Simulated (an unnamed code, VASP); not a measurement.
Sn in VASP and in the unnamed code

```xyz
2
Lattice="0.0000 3.2456 3.3430 3.2456 0.0000 3.3430 3.2456 3.2456 0.0000" Properties=species:S:1:pos:R:3 pbc="T T T"
Sn    3.2456    3.2456    3.3430
Sn    4.8684    4.8684    5.0145
```

Change from the starting cell: zz strain of +3 %, crystal datasets.

Alike in both runs: task electric field gradients; functional LDA; k mesh 9 × 9 × 9; occupations fermi-dirac, width 0.03 eV; no spin polarisation.

|  | VASP | unnamed code |
| --- | --- | --- |
| version | VASP 6.6.1 | unnamed code |
| potentials or method | VASP PAW LDA potentials, release 64 (Sn_d), cutoff 400 eV | all-electron PAW with datasets made for the crystal, scalar-relativistic |

```csv
,VASP,unnamed code,unnamed code less VASP
pressure (GPa),-1.5,-1.5,+0.03
"traceless stress, the component that is largest in VASP (GPa)",-0.58,-0.57,+0.010
size of Vzz on the site where it differs most (V/Å²),6.7,7.5,+0.76
```

LDA's correlation is that of Perdew and Zunger in VASP and of Perdew and Wang (1992) in the unnamed code. The unnamed code ran all-electron here, and VASP with PAW potentials.

How long it took:

|  | VASP | unnamed code |
| --- | --- | --- |
| wall time | not given | 11 s |
| run on | 1 core | 1 thread |
| processor | Intel Xeon 8259CL | Arm Neoverse V1 |
| launch command | `mpirun -np 1 vasp_std > vasp.out` | `dft run input.yaml --threads 1 --pin off --max-ram 3072MiB --backend cpu --events-out ev --progress --plain --runs-dir out` |

Each time is that of a single run on a shared host, so it is rough. A run may also have computed things that aren't shown. The unnamed code was a development build.
